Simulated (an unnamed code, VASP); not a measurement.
## One calculation of CdTe, two programs

```xyz
2
Lattice="0.0185 3.3242 3.2902 3.3242 0.0185 3.2902 3.3427 3.3427 0.0000" Properties=species:S:1:pos:R:3 pbc="T T T"
Cd    0.0000    0.0000    0.0070
Te    1.6713    1.6713    1.6381
```

Change from the starting cell: strained cell.

Alike in both runs: functional PBE; k mesh 8 × 8 × 8; occupations gaussian, width 0.02 eV; no spin polarisation.

The unnamed code relaxed the structure, and its values are those at the end. VASP's run is a single point on that final structure, the one shown.

|  | VASP | unnamed code |
| --- | --- | --- |
| version | VASP 6.6.1 | unnamed code |
| potentials or method | VASP PAW PBE potentials, release 64 (Cd, Te), cutoff 500 eV | scalar-relativistic, plane waves, PAW |
| valence electrons in the cell | 18 | 36 |

|  | VASP | unnamed code | unnamed code less VASP |
| --- | --- | --- | --- |
| gap on the k mesh at the Fermi level (eV) | 0.55 | 0.56 | +0.002 |
| least direct gap on the mesh (eV) | 0.55 | 0.56 | +0.002 |
| pressure (GPa) | 0.0 | -0.1 | -0.11 |

With one functional, cell and mesh, what is left measures potentials, basis and numerics. VASP's potentials hold 18 valence electrons a cell and the unnamed code's 36, so a difference there can come from the potentials and not from the codes. The unnamed code's warnings: stress scf threshold loose.

Spin-orbit coupling is off throughout.

Cost of the runs:

- unnamed code: 6.2 s of wall time on 4 threads of an Intel Xeon Platinum 8259CL (Skylake/Cascade Lake), started by `dft run input.yaml --threads 4 --pin off --max-ram 8192MiB --backend cpu --events-out ev --progress --plain --runs-dir out`.

Each time is that of a single run on a host shared with other jobs, which can slow it. The unnamed code's time covers its whole relaxation, of 2 steps. The unnamed code was a development build. These times show the scale of the cost.
